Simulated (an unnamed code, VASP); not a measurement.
# Si2F in VASP and in the unnamed code

```
Si F
1.0
     1.45842    0.84202    4.66598
    -1.45842    0.84202    4.66598
     0.00000   -1.68404    4.66598
Si F
2 1
Cartesian
  0.0000 0.0000 10.5334
  0.0000 0.0000 3.4645
  0.0000 0.0000 0.0000
```

Alike in both runs: task single point; functional PBE; k mesh 9 × 9 × 9; occupations gaussian, width 0.1 eV; no spin polarisation.

```csv
,VASP,unnamed code
version,VASP 6.6.1,unnamed code
potentials or method,"VASP PAW PBE potentials, release 64 (Si, F)","scalar-relativistic, plane waves, PAW"
plane-wave cutoff (eV),520,420
valence electrons in the cell,15,15
```

|  | VASP | unnamed code | unnamed code less VASP |
| --- | --- | --- | --- |
| gap on the k mesh at the Fermi level (eV) | none | none | - |
| rms of the force components (eV/Å) | 2.545 | 2.543 | -0.0018 |

Atom by atom the forces differ by 0.002 eV/Å (rms over components). A gap of «none» marks a metal or a gap that the smearing closes.

Cost of the runs:

- unnamed code: 3.2 s of wall time on 1 thread of an Arm Neoverse V1, started by `dft run input.yaml --threads 1 --pin off --max-ram 2048MiB --backend cpu --events-out ev --progress --plain --runs-dir out`.

Each run was timed once on a host shared with other jobs, which can slow it. A time includes anything else that the run computed. The unnamed code was a development build.
